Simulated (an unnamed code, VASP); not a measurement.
Ti in VASP and in the unnamed code

```
Ti
1.0
     4.45106    0.00000    0.00000
    -2.22553    3.85473    0.00000
     0.00000    0.00000    2.77044
Ti
3
Direct
  0.00000 0.00000 0.00000
  0.33333 0.66667 0.50000
  0.66667 0.33333 0.50000
```

Alike in both runs: functional LDA; k mesh 12 × 12 × 14; occupations gaussian, width 0.1 eV; no spin polarisation.

The unnamed code relaxed the structure, and its values are those at the end. VASP's run is a single point on that final structure, the one shown.

|  | VASP | unnamed code |
| --- | --- | --- |
| version | VASP 6.6.1 | unnamed code |
| potentials or method | VASP PAW LDA potentials, release 64 (Ti_sv), cutoff 520 eV | scalar-relativistic, plane waves, PAW |
| valence electrons in the cell | 36 | 36 |

VASP gave:

| Quantity | Value |
| --- | --- |
| gap on the k mesh at the Fermi level (eV) | none |
| pressure (GPa) | -0.4 |

Q: What did the unnamed code give for the same quantities?

A: gap on the k mesh at the Fermi level (eV): none; pressure (GPa): 0.0.

LDA's correlation is that of Perdew and Zunger in VASP and of Perdew and Wang (1992) in the unnamed code. A gap of «none» marks a metal or a gap that the smearing closes.

Run times:

- unnamed code: 40 s of wall time on 4 threads of an Arm Neoverse N1, started by `dft run input.yaml --threads 4 --pin off --max-ram 8192MiB --backend cpu --events-out ev --progress --plain --runs-dir out`.

Each time is that of a single run on a host shared with other jobs, which can slow it. The unnamed code's time covers its whole relaxation, of 6 steps. The unnamed code was a development build.
